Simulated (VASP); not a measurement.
# Li32MgBr32 (a cell with a defect) in VASP: single point with PBEsol

Aim: the single point of Li32MgBr32 (a cell with a defect) with PBEsol.

Everything below comes from runs of VASP 6.6.1. Logs are shortened: lines on timing, memory, paths and dates and some standing lists are left out, and cuts for length are marked.

**1. The cell of the first run**

The cell holds a defect, 65 atoms: a = 10.823 Å, b = 10.823 Å, c = 10.823 Å, α = 90.00°, β = 90.00°, γ = 90.00°.

**2. Single point, PBEsol**

Contents of INCAR:

```
ALGO     = Normal         # electronic algorithm
EDIFF    = 1E-6           # SCF threshold, eV
ENCUT    = 650            # plane-wave cutoff, eV
GGA      = PS             # functional
GGA_COMPAT= False        
ISIF     = 2              # what is computed and relaxed
ISMEAR   = -1             # smearing method
ISYM     = 0            
LASPH    = True           # aspherical terms in the spheres
LCHARG   = False          # write CHGCAR
LREAL    = Auto         
LWAVE    = False          # write WAVECAR
NBANDS   = 199            # bands
NELM     = 120            # most SCF steps
PREC     = Accurate       # precision mode
SIGMA    = 0.05           # smearing width, eV
```

Contents of KPOINTS:

```
Automatic mesh
0
Gamma
  1 1 1
  0.25 0.25 0.25
```

Contents of POSCAR:

```
Li32MgBr32
1.0
   10.8226280000      0.0000000000      0.0000000000
    0.0000000000     10.8226280000      0.0000000000
    0.0000000000      0.0000000000     10.8226280000
Br Mg Li
32 1 32
Direct
    0.2479810000      0.9936420000      0.9934320000
    0.2492380000      0.0084790000      0.4993630000
    0.2491040000      0.4991920000      0.0085700000
    0.7474670000      0.9976260000      0.9974530000
    0.7434560000      0.9936300000      0.4980440000
    0.7434610000      0.4981420000      0.9933980000
    0.7583890000      0.4993570000      0.4992270000
    0.9977860000      0.2480630000      0.9964190000
    0.9727130000      0.2226860000      0.5109990000
    0.9977720000      0.7510130000      0.9950380000
    0.0019720000      0.7490660000      0.4982950000
    0.5008460000      0.2479980000      0.9950430000
    0.4987470000      0.2520030000      0.4982980000
    0.4980060000      0.7481360000      0.0005060000
    0.5081390000      0.7583580000      0.4986130000
    0.9977620000      0.9964830000      0.2477940000
    0.9977700000      0.9952010000      0.7509560000
    0.9725290000      0.5111350000      0.2226960000
    0.0018430000      0.4983600000      0.7488110000
    0.5008290000      0.9952210000      0.2478380000
    0.4979570000      0.0006630000      0.7480050000
    0.4988080000      0.4983930000      0.2518400000
    0.5081930000      0.4988020000      0.7582810000
    0.2608670000      0.2226790000      0.2228060000
    0.2482160000      0.2520290000      0.7489240000
    0.2482700000      0.7491100000      0.2517360000
    0.2486310000      0.7582690000      0.7583800000
    0.7463200000      0.2479740000      0.2478960000
    0.7450590000      0.2479120000      0.7509090000
    0.7450590000      0.7510350000      0.2478370000
    0.7505440000      0.7481130000      0.7479800000
    0.1689490000      0.4191680000      0.4187440000
    0.3050610000      0.5551500000      0.5554350000
    0.9965890000      0.9997930000      0.9995780000
    0.9879640000      0.9937560000      0.4983120000
    0.9878690000      0.4985380000      0.9937250000
    0.9860450000      0.5114210000      0.5107970000
    0.4987730000      0.9985270000      0.9983170000
    0.5020870000      0.9991130000      0.4974860000
    0.5020690000      0.4976960000      0.9989550000
    0.5369790000      0.4886530000      0.4886720000
    0.2482710000      0.2380730000      0.9938060000
    0.2606520000      0.2361550000      0.5109750000
    0.2474790000      0.7522940000      0.9988590000
    0.2390240000      0.7870850000      0.4881460000
    0.7495380000      0.2467280000      0.9995990000
    0.7436890000      0.2381080000      0.4983390000
    0.7483510000      0.7490680000      0.9983320000
    0.7488390000      0.7522350000      0.4975910000
    0.2481100000      0.9938560000      0.2378480000
    0.2474080000      0.9989760000      0.7521070000
    0.2611470000      0.5115770000      0.2362020000
    0.2386110000      0.4887570000      0.7872320000
    0.7495040000      0.9997570000      0.2466490000
    0.7483540000      0.9985390000      0.7488650000
    0.7435590000      0.4984420000      0.2377780000
    0.7488760000      0.4976250000      0.7520620000
    0.0131590000      0.2636010000      0.2632800000
    0.9914450000      0.2417280000      0.7494950000
    0.9911940000      0.7497220000      0.2413910000
    0.9999720000      0.7519660000      0.7517120000
    0.4993950000      0.2414160000      0.2412990000
    0.5016970000      0.2499500000      0.7516760000
    0.5017780000      0.7518980000      0.2498720000
    0.5011230000      0.7511980000      0.7510770000
```

Potentials or basis: VASP PAW PBE potentials, release 64 (Br, Mg, Li_sv).

The run is started by

```sh
$ cat potpaw_PBE.64/Br/POTCAR potpaw_PBE.64/Mg/POTCAR potpaw_PBE.64/Li_sv/POTCAR > POTCAR
$ mpirun -np 1 vasp_std > vasp.out
```

OUTCAR:

```text
EDIFF = 1E-6
   ENCUT = 650
   GGA = PS
   ISIF = 2
   ISMEAR = -1
   ISYM = 0
   LASPH = True
   LREAL = Auto
   NELM = 120
   PREC = Accurate

 ion  position               nearest neighbor table
   1  0.248  0.994  0.993-  51 2.61  44 2.61  50 2.65  42 2.65
   2  0.249  0.008  0.499-  45 2.40  43 2.47
   3  0.249  0.499  0.009-  53 2.40  52 2.47
   4  0.747  0.998  0.997-  48 2.69  55 2.69  38 2.69  46 2.70  34 2.70  54 2.70
   5  0.743  0.994  0.498-  39 2.61  49 2.61  47 2.65  35 2.65
   6  0.743  0.498  0.993-  57 2.61  40 2.61  56 2.64  36 2.65
   7  0.758  0.499  0.499-  41 2.40  37 2.47
   8  0.998  0.248  0.996-  59 2.67  46 2.69  34 2.69
   9  0.973  0.223  0.511-  35 2.49  47 2.49  59 2.60
  10  0.998  0.751  0.995-  61 2.63  60 2.67  34 2.69
  11  0.002  0.749  0.498-  37 2.58  45 2.60  35 2.65
  12  0.501  0.248  0.995-  63 2.63  62 2.67  46 2.69
  13  0.499  0.252  0.498-  43 2.59  41 2.60  47 2.66
  14  0.498  0.748  0.001-
  15  0.508  0.758  0.499-  49 2.61  39 2.61  64 2.69  33 3.17
  16  0.998  0.996  0.248-  60 2.67  34 2.69  54 2.69
  17  0.998  0.995  0.751-  61 2.63  59 2.67  34 2.69
  18  0.973  0.511  0.223-  56 2.49  36 2.49  60 2.60
  19  0.002  0.498  0.749-  37 2.59  53 2.60  36 2.65
  20  0.501  0.995  0.248-  64 2.63  62 2.67  54 2.69
  21  0.498  0.001  0.748-  63 2.70
  22  0.499  0.498  0.252-  52 2.58  41 2.60  56 2.65
  23  0.508  0.499  0.758-  40 2.61  57 2.61  63 2.70  33 3.17
  24  0.261  0.223  0.223-  50 2.49  42 2.49  62 2.60
  25  0.248  0.252  0.749-  43 2.58  53 2.60  42 2.65
  26  0.248  0.749  0.252-  52 2.58  45 2.59  50 2.65
  27  0.249  0.758  0.758-  44 2.60  51 2.61  61 2.69  33 3.17
  28  0.746  0.248  0.248-  62 2.67  54 2.69  46 2.69
  29  0.745  0.248  0.751-  63 2.63  59 2.67  46 2.69
  30  0.745  0.751  0.248-  64 2.63  60 2.66  54 2.69
  31  0.751  0.748  0.748-
  32  0.169  0.419  0.419-  52 2.43  43 2.43  37 2.43  33 2.55
  33  0.305  0.555  0.555-  32 2.55  53 2.71  41 2.71  45 2.71  23 3.17  27 3.17  15 3.17
  34  0.997  1.000  1.000-  16 2.69   8 2.69  17 2.69  10 2.69   4 2.70
  35  0.988  0.994  0.498-   9 2.49   5 2.65  11 2.65
  36  0.988  0.499  0.994-  18 2.49   6 2.65  19 2.65
  37  0.986  0.511  0.511-  32 2.43   7 2.47  11 2.58  19 2.59
  38  0.499  0.999  0.998-   4 2.69
  39  0.502  0.999  0.497-  15 2.61   5 2.61
  40  0.502  0.498  0.999-  23 2.61   6 2.61
  41  0.537  0.489  0.489-   7 2.40  13 2.60  22 2.60  33 2.71
  42  0.248  0.238  0.994-  24 2.49   1 2.65  25 2.65
  43  0.261  0.236  0.511-  32 2.43   2 2.47  25 2.58  13 2.59
  44  0.247  0.752  0.999-  27 2.60   1 2.61
  45  0.239  0.787  0.488-   2 2.40  26 2.59  11 2.60  33 2.71
  46  0.750  0.247  1.000-   8 2.69  28 2.69  29 2.69  12 2.69   4 2.70
  47  0.744  0.238  0.498-   9 2.49   5 2.65  13 2.66
  48  0.748  0.749  0.998-   4 2.69
  49  0.749  0.752  0.498-  15 2.61   5 2.61
  50  0.248  0.994  0.238-  24 2.49   1 2.65  26 2.65
  51  0.247  0.999  0.752-  27 2.61   1 2.61
  52  0.261  0.512  0.236-  32 2.43   3 2.47  26 2.58  22 2.58
  53  0.239  0.489  0.787-   3 2.40  25 2.60  19 2.60  33 2.71
  54  0.750  1.000  0.247-  28 2.69  16 2.69  20 2.69  30 2.69   4 2.70
  55  0.748  0.999  0.749-   4 2.69
  56  0.744  0.498  0.238-  18 2.49   6 2.64  22 2.65
  57  0.749  0.498  0.752-  23 2.61   6 2.61
  58  0.013  0.264  0.263-
  59  0.991  0.242  0.749-   9 2.60  29 2.67  17 2.67   8 2.67
  60  0.991  0.750  0.241-  18 2.60  30 2.66  10 2.67  16 2.67
  61  1.000  0.752  0.752-  17 2.63  10 2.63  27 2.69
  62  0.499  0.241  0.241-  24 2.60  20 2.67  12 2.67  28 2.67
  63  0.502  0.250  0.752-  29 2.63  12 2.63  23 2.70  21 2.70
  64  0.502  0.752  0.250-  30 2.63  20 2.63  15 2.69
  65  0.501  0.751  0.751-

IMPORTANT INFORMATION: All symmetrisations will be switched off!
NOSYMM: (Re-)initialisation of all symmetry stuff for point group C_1.

----------------------------------------------------------------------------------------

                                     Primitive cell

  volume of cell :    1267.6466

[... 157 lines left out ...]

  Length of vectors
     0.092399000  0.092399000  0.092399000

  Shift w.r.t. Gamma in fractional coordinates (k-lattice)
     0.250000000  0.250000000  0.250000000

 Subroutine IBZKPT returns following result:
 ===========================================

 Found      4 irreducible k-points:

 Following reciprocal coordinates:
            Coordinates               Weight
  0.250000  0.250000  0.250000      2.000000
 -0.250000  0.250000  0.250000      2.000000
 -0.250000 -0.250000  0.250000      2.000000
  0.250000 -0.250000  0.250000      2.000000
   k-points           NKPTS =      4   k-points in BZ     NKDIM =      4   number of bands    NBANDS=    199
   number of dos      NEDOS =    301   number of ions     NIONS =     65
   total plane-waves  NPLWV = 729000
   dimension x,y,z NGX =    90 NGY =   90 NGZ =   90
   dimension x,y,z NGXF=   180 NGYF=  180 NGZF=  180
   ions per type =              32   1  32
   NGX,Y,Z   is equivalent  to a cutoff of  13.82, 13.82, 13.82 a.u.
   NGXF,Y,Z  is equivalent  to a cutoff of  27.65, 27.65, 27.65 a.u.
 SYSTEM =  unknown system
   PREC   = accura    normal or accurate (medium, high low for compatibility)
   ISTART =      0    job   : 0-new  1-cont  2-samecut
   ICHARG =      2    charge: 1-file 2-atom 10-const
   ISPIN  =      1    spin polarized calculation?
   LNONCOLLINEAR =      F non collinear calculations
   LSORBIT =      F    spin-orbit coupling
   LASPH  =      T    aspherical Exc in radial PAW
   ENCUT  =  650.0 eV  47.77 Ry    6.91 a.u.  22.50 22.50 22.50*2*pi/ulx,y,z
   NELM   =    120;   NELMIN=  2; NELMDL= -5     # of ELM steps
   EDIFF  = 0.1E-05   stopping-criterion for ELM
   LREAL  =      T    real-space projection
   EDIFFG = 0.1E-04   stopping-criterion for IOM
   NSW    =      0    number of steps for IOM
   IBRION =     -1    ionic relax: 0-MD 1-quasi-New 2-CG
   NFREE  =      0    steps in history (QN), initial steepest desc. (CG)
   ISIF   =      2    stress and relaxation
   ISYM   =      0    0-nonsym 1-usesym 2-fastsym
   POTIM  = 0.5000    time-step for ionic-motion
   TEBEG  =    0.0;   TEEND  =   0.0 temperature during run
   PSTRESS=    0.0 pullay stress
   NELECT =     322.0000    total number of electrons
   NUPDOWN=      -1.0000    fix difference up-down
   EMIN   =  10.00;   EMAX   =-10.00  energy-range for DOS
   EFERMI =   0.00;   METHOD = LEGACY
   ISMEAR =    -1;   SIGMA  =   0.05  broadening in eV -4-tet -1-fermi 0-gaus
   EFERMI_NEDOS =   21; number of points for ismear=-14 and -15
   IALGO  =     38    algorithm
   IMIX   =      4    mixing-type and parameters
     AMIX     =   0.40;   BMIX     =  1.00
     AMIX_MAG =   1.60;   BMIX_MAG =  1.00
  volume/ion in A,a.u.               =      19.50       131.61
  Fermi-wavevector in a.u.,A,eV,Ry     =   1.036798  1.959264 14.625578  1.074950
  Thomas-Fermi vector in A             =   2.171205
   LORBIT       =      0    0 simple, 1 ext, 2 COOP (PROOUT), +10 PAW based schemes
   GGA     = PS    functional components
   LHFCALC =     F    Hartree Fock is set to
   AEXX    =    0.0000 exact exchange contribution
   IVDW    =     0    specifies the selected vdW correction
   LEPSILON=     F    determine dielectric tensor
   LRPA    =     F    only Hartree local field effects (RPA)
 non-spin polarized calculation
  energy-cutoff  :      650.00
  volume of cell :     1267.65
 maximum number of plane-waves:     47708
 NGX is ok and might be reduce to    90
   NGX = 45   NGY = 45   NGZ = 45

 number of electron     321.9999998 magnetization

 Free energy of the ion-electron system (eV)
  ---------------------------------------------------
  ext. energy  EPLUGINS =         0.00000000
  ---------------------------------------------------
  free energy    TOTEN  =      -219.15547123 eV

  energy without entropy =     -219.15547105  energy(sigma->0) =     -219.15547114

 E-fermi :   4.6741     XC(G=0):  -8.8538

 val. band max:        3.8452093410   @ k =   0.2500   0.2500   0.2500
 cond. band min:       5.5096621618   @ k =  -0.2500  -0.2500   0.2500
 fundamental gap:      1.6644528208
 Fermi energy:         4.6740613421

 k-point     1 :       0.2500    0.2500    0.2500
  band No.  band energies     occupation
      1     -43.0696      2.00000
      2     -42.9537      2.00000
      3     -42.8970      2.00000
      4     -42.8953      2.00000
      5     -42.8948      2.00000
      6     -42.8945      2.00000
[... 693 lines left out ...]
    172       7.1680      0.00000
    173       7.2096      0.00000
 [bands above 173 left out]

------------------------ aborting loop because EDIFF is reached ----------------------------------------

  FORCE on cell =-STRESS in cart. coord.  units (eV):
  Direction    XX          YY          ZZ          XY          YZ          ZX
  --------------------------------------------------------------------------------------
  -------------------------------------------------------------------------------------
  Total       12.6148708     12.6626780     12.6530630      1.3755845      1.3888107      1.3957906
  in kB       15.9439233     16.0043467     15.9921943      1.7385999      1.7553166      1.7641385
  external PRESSURE =      15.9801548 kB  Pullay stress =       0.0000000 kB

 VOLUME and BASIS-vectors are now :
 -----------------------------------------------------------------------------
  energy-cutoff  :      650.00
  volume of cell :     1267.65
      direct lattice vectors                 reciprocal lattice vectors
    10.822628000  0.000000000  0.000000000     0.092399000  0.000000000  0.000000000
     0.000000000 10.822628000  0.000000000     0.000000000  0.092399000  0.000000000
     0.000000000  0.000000000 10.822628000     0.000000000  0.000000000  0.092399000

 POSITION                                       TOTAL-FORCE (eV/Angst)
 -----------------------------------------------------------------------------------
      2.68381     10.75382     10.75154         0.015781      0.000277      0.001761
      2.69741      0.09177      5.40442        -0.005505     -0.010472     -0.006526
      2.69596      5.40257      0.09275        -0.004148     -0.002174     -0.007289
      8.08956     10.79694     10.79506        -0.000277      0.000025      0.000559
      8.04615     10.75369      5.39014        -0.001758     -0.001978      0.013449
      8.04620      5.39121     10.75118        -0.000841      0.015037      0.000498
[... 57 lines left out ...]
      5.43056      8.13751      2.70427         0.000286      0.002724      0.001399
      5.42347      8.12994      8.12863        -0.004806     -0.002495     -0.002086
 -----------------------------------------------------------------------------------
    total drift:                               -0.003845      0.002676      0.015286

  FREE ENERGIE OF THE ION-ELECTRON SYSTEM (eV)
  ---------------------------------------------------
  free  energy   TOTEN  =      -219.1554712290 eV

  energy  without entropy=     -219.1554710499  energy(sigma->0) =     -219.15547114
```

Run time: 1.6 h. Hardware: 1 thread of Intel Xeon 8259CL, shared host; peak memory 1.9 GiB.

What came out:

```
Free energy            : -219.1555 eV
Pressure               : 1.6 GPa
Largest force          : 0.056 eV/Å
Band gap on the k mesh : 1.66 eV
```

Forces in eV/Å, atoms in the order of the input:
```
Br   0.016  0.000  0.002
Br  -0.006 -0.010 -0.007
Br  -0.004 -0.002 -0.007
Br   0.000  0.000  0.001
Br  -0.002 -0.002  0.013
Br  -0.001  0.015  0.000
Br  -0.009 -0.005 -0.004
Br   0.002  0.003 -0.006
Br   0.021  0.021 -0.023
Br  -0.006 -0.001  0.005
Br  -0.007 -0.006 -0.004
Br   0.001 -0.006  0.005
Br  -0.004 -0.009 -0.002
Br   0.004  0.004  0.003
Br  -0.020 -0.019  0.020
Br   0.001 -0.006  0.005
Br  -0.006  0.004 -0.002
Br   0.015 -0.019  0.017
Br  -0.007 -0.001 -0.007
Br   0.003  0.002 -0.005
Br   0.005  0.001  0.005
Br  -0.003 -0.001 -0.008
Br  -0.020  0.019 -0.020
Br  -0.020  0.015  0.013
Br   0.001 -0.010 -0.007
Br  -0.001 -0.005 -0.012
Br   0.021 -0.018 -0.019
Br  -0.004  0.004  0.003
Br   0.005 -0.003 -0.002
Br   0.004  0.000 -0.005
Br   0.003  0.008  0.006
Br   0.029  0.031  0.036
Mg   0.023  0.025  0.023
Li   0.000 -0.003 -0.002
Li   0.010 -0.005 -0.002
Li   0.009 -0.002 -0.006
Li  -0.031 -0.003 -0.002
Li  -0.002 -0.003 -0.002
Li  -0.002  0.000  0.002
Li  -0.002  0.001  0.000
Li   0.010  0.005  0.003
Li  -0.003  0.007 -0.003
Li   0.001 -0.033 -0.001
Li   0.000 -0.002  0.002
Li   0.002  0.006  0.008
Li  -0.002  0.002 -0.002
Li  -0.002  0.005 -0.002
Li  -0.002 -0.003 -0.001
Li   0.000 -0.001  0.003
Li  -0.003 -0.003  0.006
Li   0.001  0.003 -0.001
Li   0.000 -0.004 -0.035
Li  -0.001  0.002  0.010
Li  -0.003 -0.003  0.001
Li  -0.002 -0.001 -0.003
Li  -0.001 -0.002  0.006
Li  -0.001  0.003 -0.002
Li  -0.014 -0.013 -0.011
Li   0.002  0.002  0.004
Li   0.004  0.002  0.004
Li   0.001  0.001  0.003
Li   0.004  0.004  0.004
Li   0.000  0.002  0.003
Li   0.000  0.003  0.001
Li  -0.005 -0.002 -0.002
```

Caveat: the PAW data sets were made with another functional, which shifts forces and pressure a little.
